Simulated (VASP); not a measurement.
Input of a VASP 6.6.1 run:

Contents of INCAR:

```
SYSTEM = WSe2
PREC = Accurate ; ENCUT = 400
EDIFF = 1E-6 ; ISMEAR = 0
SIGMA = 0.04 ; LREAL = .FALSE.
LASPH = .TRUE. ; NELM = 120
ALGO = Normal ; ISIF = 2
LWAVE = .FALSE. ; LCHARG = .FALSE.
LDIPOL = .TRUE. ; IDIPOL = 3
DIPOL = 0.5 0.5 0.377 ; GGA = PS
IVDW = 12 ; NBANDS = 20
GGA_COMPAT = .FALSE. ; NELMDL = -8
```

Contents of KPOINTS:

```
Automatic mesh
0
G
  12 12 1
  0 0 0
```

File POSCAR:

```
WSe2
1.0
    3.1813364734      0.0000000000      0.0000000000
   -1.5906682367      2.7551182039      0.0000000000
    0.0000000000      0.0000000000     24.7600000000
Se W
2 1
Direct
    0.6666666667      0.3333333333      0.3084593066
    0.6666666667      0.3333333333      0.4458791384
    0.3333333333      0.6666666667      0.3772769911
```

Potentials or basis: VASP PAW PBE potentials, release 64 (Se, W_sv).

Command:

```bash
$ cat potpaw_PBE.64/Se/POTCAR potpaw_PBE.64/W_sv/POTCAR > POTCAR
$ mpirun -np 1 vasp_std > vasp.out
```

(1) Estimate the largest force.

(2) Estimate the band gap on the k mesh.

(3) Estimate the dispersion energy per atom.

Answers

(1) 0.163 eV/Å.

(2) 1.55 eV (least direct gap 2.08 eV).

(3) -0.302 eV.

Caveat: the PAW data sets were made with another functional, which shifts forces and pressure a little; spin-orbit coupling is left out, which moves the levels of the heavy elements.

The PBEsol+D3(BJ) single point behind this (3 atoms in its input) took 4.4 min of wall time on one MPI rank of AMD EPYC 7R13. The host was shared, so the time is rough.
